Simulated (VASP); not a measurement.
# Tl2Zn (P6/mmm) in VASP: notebook, part 2 of 2

VASP 6.6.1. Earlier steps stand in the parts before.

## (3) Single point, PBE

This run uses another cell than the first one, of 29.49 Å³/atom.

File INCAR:

```
  PREC = Accurate
  ENCUT = 500
  EDIFF = 1E-6
  ISMEAR = 0
  SIGMA = 0.2
  LREAL = F
  LASPH = T
  NELM = 120
  ALGO = Normal
  ISIF = 2
  LWAVE = F
  LCHARG = F
  GGA = PE
  NBANDS = 26
  GGA_COMPAT = F
```

File KPOINTS:

```
regular mesh
0
Gamma
  6 6 3
```

File POSCAR:

```
Tl2Zn
1.0
    3.3868341236      0.0000000000      0.0000000000
   -1.6934170618      2.9330843894      0.0000000000
    0.0000000000      0.0000000000      8.9053704662
Zn Tl
1 2
Direct
    0.0000000000      0.0000000000      0.0000000000
    0.0000000000      0.0000000000      0.3206104429
    0.0000000000      0.0000000000      0.6793895571
```

Potentials or basis: VASP PAW PBE potentials, release 64 (Zn, Tl_d).

The run is started by

```sh
cat potpaw_PBE.64/Zn/POTCAR potpaw_PBE.64/Tl_d/POTCAR > POTCAR
mpirun -np 1 vasp_std > vasp.out
```

OUTCAR:

```text
PREC = Accurate
   ENCUT = 500
   EDIFF = 1E-6
   ISMEAR = 0
   LREAL = F
   LASPH = T
   NELM = 120
   ISIF = 2
   GGA = PE

 ion  position               nearest neighbor table
   1  0.000  0.000  0.000-   2 2.86   3 2.86
   2  0.000  0.000  0.321-   1 2.86   3 3.20
   3  0.000  0.000  0.679-   1 2.86   2 3.20

  LATTYP: Found a hexagonal cell.
 ALAT       =     3.3868341236
 C/A-ratio  =     2.6294085099

  Lattice vectors:

 A1 = (   3.3868341236,   0.0000000000,   0.0000000000)
 A2 = (  -1.6934170618,   2.9330843894,   0.0000000000)
 A3 = (   0.0000000000,   0.0000000000,   8.9053704662)

Analysis of symmetry for initial positions (statically):
=====================================================================
 Subroutine PRICEL returns:
 Original cell was already a primitive cell.

 Routine SETGRP: Setting up the symmetry group for a
 hexagonal supercell.

[... 152 lines left out ...]
  ext. energy  EPLUGINS =         0.00000000
  ---------------------------------------------------
  free energy    TOTEN  =        -4.89109663 eV

  energy without entropy =       -4.85267183  energy(sigma->0) =       -4.87188423

 E-fermi :   3.9854     XC(G=0):  -9.4753

 val. band max:        3.9215945464   @ k =   0.3333   0.1667   0.3333
 cond. band min:       4.1329580893   @ k =   0.3333   0.0000   0.3333
 fundamental gap:      0.2113635429
 Fermi energy:         3.9854303619

 k-point     1 :       0.0000    0.0000    0.0000
  band No.  band energies     occupation
      1      -7.9106      2.00000
      2      -7.6183      2.00000
      3      -7.5504      2.00000
      4      -7.5504      2.00000
      5      -7.5270      2.00000
      6      -7.5270      2.00000
[... 395 lines left out ...]
     25       6.8698      0.00000
     26      10.9427      0.00000

------------------------ aborting loop because EDIFF is reached ----------------------------------------

  FORCE on cell =-STRESS in cart. coord.  units (eV):
  Direction    XX          YY          ZZ          XY          YZ          ZX
  --------------------------------------------------------------------------------------
  -------------------------------------------------------------------------------------
  Total       -0.1292003     -0.1292003     -0.0915549      0.0000000      0.0000000      0.0000000
  in kB       -2.3399336     -2.3399336     -1.6581425      0.0000000      0.0000000      0.0000000
  external PRESSURE =      -2.1126699 kB  Pullay stress =       0.0000000 kB

 VOLUME and BASIS-vectors are now :
 -----------------------------------------------------------------------------
  energy-cutoff  :      500.00
  volume of cell :       88.46
      direct lattice vectors                 reciprocal lattice vectors
     3.386834124  0.000000000  0.000000000     0.295260991  0.170469013  0.000000000
    -1.693417062  2.933084389  0.000000000     0.000000000  0.340938025  0.000000000
     0.000000000  0.000000000  8.905370466     0.000000000  0.000000000  0.112291791

 POSITION                                       TOTAL-FORCE (eV/Angst)
 -----------------------------------------------------------------------------------
      0.00000      0.00000      0.00000         0.000000      0.000000      0.000000
      0.00000      0.00000      2.85515         0.000000      0.000000      0.007893
      0.00000      0.00000      6.05022        -0.000000     -0.000000     -0.007893
 -----------------------------------------------------------------------------------
    total drift:                               -0.000000     -0.000000      0.000000

  FREE ENERGIE OF THE ION-ELECTRON SYSTEM (eV)
  ---------------------------------------------------
  free  energy   TOTEN  =        -4.8910966282 eV

  energy  without entropy=       -4.8526718266  energy(sigma->0) =       -4.87188423
```

OSZICAR:

```text
N       E                     dE             d eps       ncg     rms          rms(c)
DAV:   1     0.239577772314E+03    0.23958E+03   -0.19178E+04   728   0.154E+03
DAV:   2     0.550049193918E+01   -0.23408E+03   -0.22639E+03   738   0.342E+02
DAV:   3    -0.490516960814E+01   -0.10406E+02   -0.10343E+02   854   0.769E+01
DAV:   4    -0.501445148410E+01   -0.10928E+00   -0.10914E+00   790   0.717E+00
DAV:   5    -0.501616537370E+01   -0.17139E-02   -0.17139E-02   820   0.923E-01    0.326E+00
DAV:   6    -0.490086080314E+01    0.11530E+00   -0.48285E-01   820   0.802E+00    0.221E+00
DAV:   7    -0.489176818225E+01    0.90926E-02   -0.51387E-02   790   0.200E+00    0.115E+00
DAV:   8    -0.489127102214E+01    0.49716E-03   -0.56205E-03   848   0.588E-01    0.217E-01
DAV:   9    -0.489108839518E+01    0.18263E-03   -0.14716E-03   806   0.230E-01    0.269E-02
DAV:  10    -0.489109216853E+01   -0.37733E-05   -0.60444E-05   832   0.683E-02    0.126E-02
DAV:  11    -0.489109566966E+01   -0.35011E-05   -0.92091E-06   792   0.278E-02    0.368E-03
DAV:  12    -0.489109662818E+01   -0.95852E-06   -0.12459E-06   568   0.776E-03
   1 F= -.48910966E+01 E0= -.48718842E+01  d E =-.384248E-01
```

Wall time 27 s (1 thread of Intel Xeon Platinum 8375C at 2.90GHz (Ice Lake), shared host); peak memory 0.23 GiB.

What came out:

```yaml
Free_energy: -4.8911 eV
Pressure: -0.2 GPa
Largest_force: 0.008 eV/Å
Band_gap_on_the_k_mesh: zero (bands 19 and 20 overlap by 2.95 eV)
```

Forces on the atoms (eV/Å):
```
Zn   0.000  0.000  0.000
Tl   0.000  0.000  0.008
Tl   0.000  0.000 -0.008
```

Levels at points of the mesh, in eV from the Fermi level:
```
           k point  band 16  band 17  band 18  band 19  band 20  band 21  band 22  band 23
(0.00, 0.00, 0.00)    -6.61    -6.61    -5.20     0.62     0.75     8.66     8.66     9.31
(0.50, 0.00, 0.00)    -5.17    -4.04    -2.37    -1.65    -0.90     0.67     3.85     4.33
```

Caveat: spin-orbit coupling is left out, which moves the levels of the heavy elements.

## (4) Single point, PBE

This run uses another cell than the first one, of 28.20 Å³/atom.

File INCAR:

```
PREC = Accurate
ENCUT = 500
EDIFF = 1E-6
ISMEAR = 0
SIGMA = 0.2
LREAL = F
LASPH = T
NELM = 120
ALGO = Normal
ISIF = 2
LWAVE = F
LCHARG = T
GGA = PE
LELF = T
LVHAR = T
NBANDS = 26
GGA_COMPAT = F
```

File KPOINTS:

```
regular mesh
0
Gamma
  5 5 5
```

File POSCAR:

```
Tl2Zn
1.0
    5.5062141905     -0.0000000035      0.0000000000
   -2.7531070922      4.7685213694      0.0000000000
    0.0000000000      0.0000000000      3.2223286049
Zn Tl
1 2
Direct
    0.0000000000      0.0000000000      0.0000000000
    0.3333333333      0.6666666667      0.5000000000
    0.6666666667      0.3333333333      0.5000000000
```

The run is started by

```sh
cat potpaw_PBE.64/Zn/POTCAR potpaw_PBE.64/Tl_d/POTCAR > POTCAR
mpirun -np 1 vasp_std > vasp.out
```

Run time: 21 s. Hardware: 1 thread of Intel Xeon Platinum 8375C at 2.90GHz (Ice Lake), shared host; peak memory 0.19 GiB.

It converged, with:

- Free energy: -4.8821 eV
- Pressure: 0.1 GPa
- Band gap on the k mesh: zero (bands 19 and 20 overlap by 1.24 eV)

Stress tensor (GPa, compression positive):
```
 0.18  0.00  0.00
 0.00  0.18  0.00
 0.00  0.00 -0.16
```

Levels at points of the mesh, in eV from the Fermi level:
```
           k point  band 17  band 18  band 19  band 20  band 21  band 22
(0.00, 0.00, 0.00)    -4.33    -2.14    -0.59    -0.59     0.33     0.33
```

Caveat: the k points lie up to 0.39 Å⁻¹ apart, too coarse for converged energies and pressures of a metal; spin-orbit coupling is left out, which moves the levels of the heavy elements.

## (5) Single point, PBE

This run uses another cell than the first one, of 28.81 Å³/atom.

File INCAR:

```
SYSTEM = Tl2Zn
PREC = Accurate
ENCUT = 500
EDIFF = 1E-6
ISMEAR = 0
SIGMA = 0.2
LREAL = .FALSE.
LASPH = .TRUE.
NELM = 120
ALGO = Normal
ISIF = 2
LWAVE = .FALSE.
LCHARG = .FALSE.
GGA = PE
NBANDS = 26
GGA_COMPAT = .FALSE.
```

File KPOINTS:

```
Automatic mesh
0
G
  5 5 5
  0 0 0
```

File POSCAR:

```
Tl2Zn
1.0
    5.5373630106     -0.0000000031      0.0000000000
   -2.7686815026      4.7954970387      0.0000000000
    0.0000000000      0.0000000000      3.2543782701
Zn Tl
1 2
Direct
    0.0000000000      0.0000000000      0.5000000000
    0.3333333333      0.6666666667      0.5000000000
    0.6666666667      0.3333333333      0.5000000000
```

The run is started by

```sh
cat potpaw_PBE.64/Zn/POTCAR potpaw_PBE.64/Tl_d/POTCAR > POTCAR
mpirun -np 1 vasp_std > vasp.out
```

Run time: 19 s. Hardware: 1 thread of Intel Xeon Platinum 8375C at 2.90GHz (Ice Lake), shared host; peak memory 0.19 GiB.

Results (log left out):

```
Free energy            : -4.8950 eV
Pressure               : 0.2 GPa
Band gap on the k mesh : zero (bands 19 and 20 overlap by 0.76 eV)
```

Stress tensor (GPa, compression positive):
```
0.15 0.00 0.00
0.00 0.15 0.00
0.00 0.00 0.39
```

Levels at points of the mesh, in eV from the Fermi level:
| k point | band 15 | band 16 | band 17 | band 18 | band 19 | band 20 | band 21 | band 22 | band 23 | band 24 |
| --- | --- | --- | --- | --- | --- | --- | --- | --- | --- | --- |
| (0.00, 0.00, 0.00) | -6.80 | -6.80 | -4.32 | -2.03 | -0.49 | -0.49 | 0.32 | 0.32 | 6.04 | 9.75 |

Caveat: the k points lie up to 0.39 Å⁻¹ apart, too coarse for converged energies and pressures of a metal; spin-orbit coupling is left out, which moves the levels of the heavy elements.

## (6) Summary

| cell | k mesh | gap on the mesh (eV) | pressure (GPa) | largest force (eV/Å) |
| --- | --- | --- | --- | --- |
| a = 3.345, b = 3.345, c = 8.878 Å, angles 90.0, 90.0, 120.0°, 3 atoms, atomic positions A | 6 × 6 × 3 | none | 0.4 | 0.05 |
| a = 3.387, b = 3.387, c = 8.905 Å, angles 90.0, 90.0, 120.0°, 3 atoms, atomic positions B | 6 × 6 × 3 | none | -0.2 | 0.01 |
| a = 5.506, b = 5.506, c = 3.222 Å, angles 90.0, 90.0, 120.0°, 3 atoms, atomic positions C | 5 × 5 × 5 | none | 0.1 | - |
| a = 5.537, b = 5.537, c = 3.254 Å, angles 90.0, 90.0, 120.0°, 3 atoms, atomic positions D | 5 × 5 × 5 | none | 0.2 | - |

Alike in all rows: task single point; level PBE; potentials or basis VASP PAW PBE potentials, release 64 (Zn, Tl_d); no spin polarisation; cutoff (eV) 500; smearing gaussian 0.2 eV.

Caveats: some runs use coarse meshes; spin-orbit coupling is left out, which moves the levels of the heavy elements.

Total energies depend on the potentials used, so only differences within one code and one set of settings carry meaning.

The gap in the log of VASP goes by the Fermi energy; the results here count the filled bands.